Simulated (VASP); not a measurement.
Set up this calculation in VASP 6.6.1, as the native input.

```yaml
Task: single point
Functional: B3LYP
Potentials_or_basis: VASP PAW PBE potentials, release 64 (Ni)
Cutoff: 520 eV
k_mesh: 6 × 6 × 4
Occupations: fermi-dirac, width 0.05 eV
Spin: collinear spin, ferromagnetic start
Starting_moments: "[1.0, 1.0] μB"
Dipole_correction: no
Grid_for_exact_exchange_PRECFOCK: Normal
Further_INCAR_settings: ALGO = Normal; EDIFF = 1e-07; NBANDS = 21
Share_of_exact_exchange: 0.2
```

Crystal: Ni.

```
CELL_PARAMETERS angstrom
2.44802 0.00000 0.00000
-1.22401 2.12005 0.00000
0.00000 0.00000 4.07281
ATOMIC_POSITIONS crystal
Ni 0.66667 0.33333 0.75000
Ni 0.33333 0.66667 0.25000
```

This isn't the form of Ni at room conditions, which is fcc.

These files were run (other wordings do the same):

POSCAR

```
Ni
1.0
    2.4480228978      0.0000000000      0.0000000000
   -1.2240114489      2.1200500186      0.0000000000
    0.0000000000      0.0000000000      4.0728075700
Ni
2
Direct
    0.6666666667      0.3333333333      0.7500000000
    0.3333333333      0.6666666667      0.2500000000
```

INCAR.step1

```
ALGO = Normal
EDIFF = 1E-5
ENCUT = 520
GGA = PE
ISIF = 2
ISMEAR = -1
ISPIN = 2
KPAR = 2
LASPH = True
LCHARG = False
LMAXMIX = 4
LORBIT = 11
LREAL = False
LWAVE = True
MAGMOM = 1 1
NBANDS = 21
NELM = 150
PREC = Accurate
SIGMA = 0.05
```

INCAR.step2

```
AEXX = 0.2
AGGAC = 0.81
AGGAX = 0.72
ALDAC = 0.19
ALGO = Normal
EDIFF = 1E-7
ENCUT = 520
GGA = B3
ISIF = 2
ISMEAR = -1
ISPIN = 2
ISTART = 1
KPAR = 2
LASPH = True
LCHARG = False
LHFCALC = True
LMAXMIX = 4
LORBIT = 11
LREAL = False
LWAVE = False
MAGMOM = 1 1
NBANDS = 21
NELM = 150
PREC = Accurate
PRECFOCK = Normal
SIGMA = 0.05
```

KPOINTS

```
k-points
0
Gamma
  6 6 4
```

Potentials or basis: VASP PAW PBE potentials, release 64 (Ni).

Run with:

```console
$ cat potpaw_PBE.64/Ni/POTCAR > POTCAR
$ cp INCAR.step1 INCAR
$ mpirun -np 2 vasp_std > vasp.out
$ cp INCAR.step2 INCAR
$ mpirun -np 2 vasp_std > vasp.out
```

Results of the run:

```
Pressure                                              : 9.2 GPa
Net moment                                            : 1.36 μB per cell
Site moments                                          : Ni +0.70 μB
Valence electrons inside the program's atomic spheres : Ni 9.44
```

Caveat: the k points lie up to 0.49 Å⁻¹ apart; the PAW data sets were made with another functional, which shifts forces and pressure a little.

Run time: 56 min on 2 MPI ranks on Intel(R) Xeon(R) Platinum 8488C (Sapphire Rapids) (shared host), peak memory 0.14 GiB a rank.
